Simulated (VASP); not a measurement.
# NbC7 in VASP: a series of runs

NbC7 is run at these levels: PBE; tasks: single point.

All numbers are computed with VASP 6.6.1; they aren't measurements. Logs are shortened: lines on timing, memory, paths and dates and some standing lists are left out, and cuts for length are marked.

### Step 1. The cell of the first run

Symmetry: Im-3m, No. 229, cubic system. The conventional cell has a = 5.098 Å, b = 5.098 Å, c = 5.098 Å, α = 90.00°, β = 90.00°, γ = 90.00°. Nb (site symmetry m-3m) has 14 C at 2.21 to 2.55 Å within 2.9 Å. Within 2.9 Å of C (site symmetry 4/mmm) lie 12 C at 2.21 to 2.55 Å and 2 Nb at 2.55 Å. C (site symmetry -3m) has 2 Nb at 2.21 Å and 12 C at 2.21 to 2.55 Å within 2.9 Å.

The cell was generated, and may not be a known phase.

### Step 2. Single point, PBE

Contents of INCAR:

```
PREC     = Accurate       # precision mode
ENCUT    = 600            # plane-wave cutoff, eV
EDIFF    = 1E-6           # SCF threshold, eV
ISMEAR   = 0              # smearing method
SIGMA    = 0.2            # smearing width, eV
LREAL    = F              # projectors in reciprocal space
LASPH    = T              # aspherical terms in the spheres
NELM     = 120            # most SCF steps
ALGO     = Normal         # electronic algorithm
ISIF     = 2              # what is computed and relaxed
LWAVE    = F              # write WAVECAR
LCHARG   = T              # write CHGCAR
GGA      = PE             # functional
LELF     = T              # ELF
LVHAR    = T            
NBANDS   = 30             # bands
GGA_COMPAT= F
```

Contents of KPOINTS:

```
Automatic mesh
0
Gamma
  4 4 4
```

Contents of POSCAR:

```
NbC7
1.0
   -2.5490320836      2.5490320836      2.5490320836
    2.5490320836     -2.5490320836      2.5490320836
    2.5490320836      2.5490320836     -2.5490320836
Nb C
1 7
Direct
    0.0000000000      0.0000000000      0.0000000000
    0.0000000000      0.5000000000      0.5000000000
    0.5000000000      0.5000000000      0.0000000000
    0.5000000000      0.0000000000      0.5000000000
    0.0000000000      0.0000000000      0.5000000000
    0.0000000000      0.5000000000      0.0000000000
    0.5000000000      0.0000000000      0.0000000000
    0.5000000000      0.5000000000      0.5000000000
```

Potentials or basis: VASP PAW PBE potentials, release 64 (Nb_sv, C).

Run with:

```bash
cat potpaw_PBE.64/Nb_sv/POTCAR potpaw_PBE.64/C/POTCAR > POTCAR
mpirun -np 1 vasp_std > vasp.out
```

OUTCAR:

```text
PREC = Accurate
   ENCUT = 600
   EDIFF = 1E-6
   ISMEAR = 0
   LREAL = F
   LASPH = T
   NELM = 120
   ISIF = 2
   GGA = PE

 ion  position               nearest neighbor table
   1  0.000  0.000  0.000-   5 2.21   6 2.21   7 2.21   8 2.21   5 2.21   6 2.21   7 2.21   8 2.21
                             4 2.55   2 2.55   2 2.55   4 2.55   3 2.55   3 2.55
   2  0.000  0.500  0.500-   1 2.55   1 2.55
   3  0.500  0.500  0.000-   1 2.55   1 2.55
   4  0.500  0.000  0.500-   1 2.55   1 2.55
   5  0.000  0.000  0.500-   1 2.21   1 2.21
   6  0.000  0.500  0.000-   1 2.21   1 2.21
   7  0.500  0.000  0.000-   1 2.21   1 2.21
   8  0.500  0.500  0.500-   1 2.21   1 2.21

  LATTYP: Found a body centered cubic cell.
 ALAT       =     5.0980641672

  Lattice vectors:

 A1 = (  -2.5490320836,   2.5490320836,   2.5490320836)
 A2 = (   2.5490320836,  -2.5490320836,   2.5490320836)
 A3 = (   2.5490320836,   2.5490320836,  -2.5490320836)

Analysis of symmetry for initial positions (statically):
=====================================================================
 Subroutine PRICEL returns:
 Original cell was already a primitive cell.

 Routine SETGRP: Setting up the symmetry group for a
 body centered cubic supercell.

 Subroutine GETGRP returns: Found 48 space group operations
 (whereof 48 operations were pure point group operations)
 out of a pool of 48 trial point group operations.

The static configuration has the point symmetry O_h .

Analysis of symmetry for dynamics (positions and initial velocities):
=====================================================================
 Subroutine PRICEL returns:
 Original cell was already a primitive cell.

 Routine SETGRP: Setting up the symmetry group for a
 body centered cubic supercell.

 Subroutine GETGRP returns: Found 48 space group operations
 (whereof 48 operations were pure point group operations)
 out of a pool of 48 trial point group operations.

The dynamic configuration has the point symmetry O_h .

 Subroutine INISYM returns: Found 48 space group operations
 (whereof 48 operations are pure point group operations),
 and found     1 'primitive' translations

----------------------------------------------------------------------------------------

                                     Primitive cell

  volume of cell :      66.2500

  direct lattice vectors                    reciprocal lattice vectors
    -2.549032084  2.549032084  2.549032084     0.000000000  0.196152886  0.196152886
     2.549032084 -2.549032084  2.549032084     0.196152886  0.000000000  0.196152886
     2.549032084  2.549032084 -2.549032084     0.196152886  0.196152886  0.000000000

  length of vectors
     4.415053079  4.415053079  4.415053079     0.277402072  0.277402072  0.277402072

  position of ions in fractional coordinates (direct lattice)
     0.000000000  0.000000000  0.000000000
     0.000000000  0.500000000  0.500000000
     0.500000000  0.500000000  0.000000000
     0.500000000  0.000000000  0.500000000
     0.000000000  0.000000000  0.500000000
     0.000000000  0.500000000  0.000000000
     0.500000000  0.000000000  0.000000000
     0.500000000  0.500000000  0.500000000

  ion indices of the primitive-cell ions
   primitive index   ion index
                 1           1
                 2           2
                 3           3
                 4           4
                 5           5
                 6           6
                 7           7
                 8           8

----------------------------------------------------------------------------------------

 KPOINTS: Automatic mesh

Automatic generation of k-mesh.
 Grid dimensions read from file:
 generate k-points for:    4    4    4

 Generating k-lattice:

  Cartesian coordinates                     Fractional coordinates (reciprocal lattice)
     0.000000000  0.049038222  0.049038222     0.250000000  0.000000000  0.000000000
     0.049038222  0.000000000  0.049038222     0.000000000  0.250000000  0.000000000
     0.049038222  0.049038222  0.000000000     0.000000000  0.000000000  0.250000000

  Length of vectors
     0.069350518  0.069350518  0.069350518

  Shift w.r.t. Gamma in fractional coordinates (k-lattice)
     0.000000000  0.000000000  0.000000000

 Subroutine IBZKPT returns following result:
 ===========================================

 Found      8 irreducible k-points:

 Following reciprocal coordinates:
            Coordinates               Weight
  0.000000  0.000000  0.000000      1.000000
  0.250000  0.000000  0.000000     12.000000
  0.500000  0.000000  0.000000      6.000000
  0.250000  0.250000  0.000000     24.000000
  0.250000  0.250000  0.250000      2.000000
 -0.250000  0.250000  0.250000      6.000000
  0.500000  0.500000  0.250000     12.000000
  0.500000  0.500000  0.500000      1.000000
   k-points           NKPTS =      8   k-points in BZ     NKDIM =      8   number of bands    NBANDS=     30
   number of dos      NEDOS =    301   number of ions     NIONS =      8
   total plane-waves  NPLWV =  46656
   dimension x,y,z NGX =    36 NGY =   36 NGZ =   36
   dimension x,y,z NGXF=    72 NGYF=   72 NGZF=   72
   ions per type =               1   7
   NGX,Y,Z   is equivalent  to a cutoff of  13.56, 13.56, 13.56 a.u.
   NGXF,Y,Z  is equivalent  to a cutoff of  27.11, 27.11, 27.11 a.u.
 SYSTEM =  unknown system
   PREC   = accura    normal or accurate (medium, high low for compatibility)
   ISTART =      0    job   : 0-new  1-cont  2-samecut
   ICHARG =      2    charge: 1-file 2-atom 10-const
   ISPIN  =      1    spin polarized calculation?
   LNONCOLLINEAR =      F non collinear calculations
   LSORBIT =      F    spin-orbit coupling
   LASPH  =      T    aspherical Exc in radial PAW
   ENCUT  =  600.0 eV  44.10 Ry    6.64 a.u.   8.82  8.82  8.82*2*pi/ulx,y,z
   NELM   =    120;   NELMIN=  2; NELMDL= -5     # of ELM steps
   EDIFF  = 0.1E-05   stopping-criterion for ELM
   LREAL  =      F    real-space projection
   EDIFFG = 0.1E-04   stopping-criterion for IOM
   NSW    =      0    number of steps for IOM
   IBRION =     -1    ionic relax: 0-MD 1-quasi-New 2-CG
   NFREE  =      0    steps in history (QN), initial steepest desc. (CG)
   ISIF   =      2    stress and relaxation
   ISYM   =      2    0-nonsym 1-usesym 2-fastsym
   POTIM  = 0.5000    time-step for ionic-motion
   TEBEG  =    0.0;   TEEND  =   0.0 temperature during run
   PSTRESS=    0.0 pullay stress
   NELECT =      41.0000    total number of electrons
   NUPDOWN=      -1.0000    fix difference up-down
   EMIN   =  10.00;   EMAX   =-10.00  energy-range for DOS
   EFERMI =   0.00;   METHOD = LEGACY
   ISMEAR =     0;   SIGMA  =   0.20  broadening in eV -4-tet -1-fermi 0-gaus
   EFERMI_NEDOS =   21; number of points for ismear=-14 and -15
   IALGO  =     38    algorithm
   IMIX   =      4    mixing-type and parameters
     AMIX     =   0.40;   BMIX     =  1.00
     AMIX_MAG =   1.60;   BMIX_MAG =  1.00
  volume/ion in A,a.u.               =       8.28        55.88
  Fermi-wavevector in a.u.,A,eV,Ry     =   1.395107  2.636370 26.481335  1.946323
  Thomas-Fermi vector in A             =   2.518591
   LORBIT       =      0    0 simple, 1 ext, 2 COOP (PROOUT), +10 PAW based schemes
   GGA     = PE    functional components
   LHFCALC =     F    Hartree Fock is set to
   AEXX    =    0.0000 exact exchange contribution
   IVDW    =     0    specifies the selected vdW correction
   LEPSILON=     F    determine dielectric tensor
   LRPA    =     F    only Hartree local field effects (RPA)
 non-spin polarized calculation
 Gauss-broadening in eV      SIGMA  =   0.20
  energy-cutoff  :      600.00
  volume of cell :       66.25
 maximum number of plane-waves:      2234
   NGX = 17   NGY = 17   NGZ = 17

 number of electron      41.0000001 magnetization

 Free energy of the ion-electron system (eV)
  ---------------------------------------------------
  ext. energy  EPLUGINS =         0.00000000
  ---------------------------------------------------
  free energy    TOTEN  =       -48.92939817 eV

  energy without entropy =      -48.85013614  energy(sigma->0) =      -48.88976715

 E-fermi :   8.6290     XC(G=0): -12.8061

 val. band max:        8.5728809379   @ k =   0.2500   0.2500   0.0000
 cond. band min:       8.7827953933   @ k =   0.5000   0.0000   0.0000
 fundamental gap:      0.2099144554
 Fermi energy:         8.6290057853

 k-point     1 :       0.0000    0.0000    0.0000
  band No.  band energies     occupation
      1     -46.6464      2.00000
      2     -22.8299      2.00000
      3     -22.8299      2.00000
      4     -22.8299      2.00000
      5      -8.0055      2.00000
      6      -0.9846      2.00000
[... 22 lines left out ...]
     29      13.1255      0.00000
     30      13.1255      0.00000

 k-point     2 :       0.2500    0.0000    0.0000
  band No.  band energies     occupation
      1     -46.6462      2.00000
      2     -22.8449      2.00000
      3     -22.8345      2.00000
      4     -22.8291      2.00000
      5      -7.3418      2.00000
      6      -3.0144      2.00000
[... 22 lines left out ...]
     29      12.8800      0.00000
     30      13.4000      0.00000

 k-point     3 :       0.5000    0.0000    0.0000
  band No.  band energies     occupation
      1     -46.6460      2.00000
      2     -22.8596      2.00000
      3     -22.8390      2.00000
      4     -22.8283      2.00000
      5      -5.6151      2.00000
      6      -5.4632      2.00000
[... 154 lines left out ...]
     29      12.5748      0.00000
     30      12.6584      0.00000

 k-point     8 :       0.5000    0.5000    0.5000
  band No.  band energies     occupation
      1     -46.6457      2.00000
      2     -22.8499      2.00000
      3     -22.8499      2.00000
      4     -22.8499      2.00000
      5      -4.1132      2.00000
      6      -4.1132      2.00000
[... 22 lines left out ...]
     29      11.3047      0.00000
     30      11.3188      0.00000

------------------------ aborting loop because EDIFF is reached ----------------------------------------

  FORCE on cell =-STRESS in cart. coord.  units (eV):
  Direction    XX          YY          ZZ          XY          YZ          ZX
  --------------------------------------------------------------------------------------
  -------------------------------------------------------------------------------------
  Total       -0.0526343     -0.0526343     -0.0526343      0.0000000      0.0000000      0.0000000
  in kB       -1.2728980     -1.2728980     -1.2728980      0.0000000      0.0000000      0.0000000
  external PRESSURE =      -1.2728980 kB  Pullay stress =       0.0000000 kB

 VOLUME and BASIS-vectors are now :
 -----------------------------------------------------------------------------
  energy-cutoff  :      600.00
  volume of cell :       66.25
      direct lattice vectors                 reciprocal lattice vectors
    -2.549032084  2.549032084  2.549032084     0.000000000  0.196152886  0.196152886
     2.549032084 -2.549032084  2.549032084     0.196152886  0.000000000  0.196152886
     2.549032084  2.549032084 -2.549032084     0.196152886  0.196152886  0.000000000

 POSITION                                       TOTAL-FORCE (eV/Angst)
 -----------------------------------------------------------------------------------
      0.00000      0.00000      0.00000         0.000000     -0.000000      0.000000
      2.54903      0.00000      0.00000        -0.000000      0.000000      0.000000
      0.00000      0.00000      2.54903         0.000000     -0.000000     -0.000000
      0.00000      2.54903      0.00000         0.000000     -0.000000      0.000000
      1.27452      1.27452     -1.27452         0.000000      0.000000     -0.000000
      1.27452     -1.27452      1.27452        -0.000000      0.000000     -0.000000
     -1.27452      1.27452      1.27452        -0.000000     -0.000000     -0.000000
      1.27452      1.27452      1.27452         0.000000      0.000000      0.000000
 -----------------------------------------------------------------------------------
    total drift:                                0.000000     -0.000000     -0.000000

  FREE ENERGIE OF THE ION-ELECTRON SYSTEM (eV)
  ---------------------------------------------------
  free  energy   TOTEN  =       -48.9293981660 eV

  energy  without entropy=      -48.8501361404  energy(sigma->0) =      -48.88976715
```

Run time: 18 s. Hardware: 1 thread of Intel Xeon 8481C, shared host; peak memory 0.2 GiB.

What came out:

```yaml
Free_energy: -48.9294 eV
Pressure: -0.1 GPa
Band_gap_on_the_k_mesh: zero (an odd number of electrons rules out a gap without spin polarisation)
```

Caveat: the k points lie up to 0.44 Å⁻¹ apart, too coarse for converged energies and pressures of a metal; an odd number of electrons without spin polarisation forces a metal; a magnetic or distorted state may lie lower.

### Step 3. Single point, PBE

This run uses another cell than the first one, of 8.30 Å³/atom.

Contents of INCAR:

```
SYSTEM = NbC7
PREC = Accurate ; ENCUT = 600
EDIFF = 1E-6 ; ISMEAR = 0
SIGMA = 0.2 ; LREAL = .FALSE.
LASPH = .TRUE. ; NELM = 120
ALGO = Normal ; ISIF = 2
LWAVE = .FALSE. ; LCHARG = .FALSE.
GGA = PE ; NBANDS = 30
GGA_COMPAT = .FALSE.
```

Contents of KPOINTS:

```
regular mesh
0
G
  4 4 4
  0 0 0
```

Contents of POSCAR:

```
NbC7
1.0
   -2.5510075507      2.5510075507      2.5510075507
    2.5510075507     -2.5510075507      2.5510075507
    2.5510075507      2.5510075507     -2.5510075507
Nb C
1 7
Direct
    0.0000000000      0.0000000000      0.0000000000
    0.5000297018      0.5000297018      0.5000297018
    0.0000000000      0.0000000000      0.4999702982
    0.0000000000      0.4999702982      0.0000000000
    0.4999702982      0.0000000000      0.0000000000
    0.0000000000      0.5000000000      0.5000000000
    0.5000000000      0.0000000000      0.5000000000
    0.5000000000      0.5000000000      0.0000000000
```

Potentials or basis: VASP PAW PBE potentials, release 64 (Nb_sv, C).

Run with:

```bash
cat potpaw_PBE.64/Nb_sv/POTCAR potpaw_PBE.64/C/POTCAR > POTCAR
mpirun -np 1 vasp_std > vasp.out
```

Wall time 17 s (1 thread of Intel Xeon 8481C, shared host); peak memory 0.2 GiB.

The run converged. Its results:

```yaml
Free_energy: -48.9291 eV
Pressure: -0.6 GPa
Band_gap_on_the_k_mesh: zero (an odd number of electrons rules out a gap without spin polarisation)
```

Levels at points of the mesh, in eV from the Fermi level:
| k point | band 17 | band 18 | band 19 | band 20 | band 21 | band 22 | band 23 | band 24 |
| --- | --- | --- | --- | --- | --- | --- | --- | --- |
| (0.00, 0.00, 0.00) | -3.29 | -0.46 | -0.46 | -0.46 | 1.39 | 1.39 | 2.31 | 3.77 |
| (0.50, 0.00, 0.00) | -1.88 | -1.42 | -0.66 | -0.43 | 0.15 | 0.67 | 0.71 | 1.07 |
| (0.50, 0.50, 0.50) | -1.39 | -1.39 | 0.88 | 0.88 | 0.88 | 1.40 | 1.40 | 2.64 |

Caveat: the k points lie up to 0.44 Å⁻¹ apart, too coarse for converged energies and pressures of a metal; an odd number of electrons without spin polarisation forces a metal; a magnetic or distorted state may lie lower.

The gap in the log of VASP goes by the Fermi energy; the results here count the filled bands.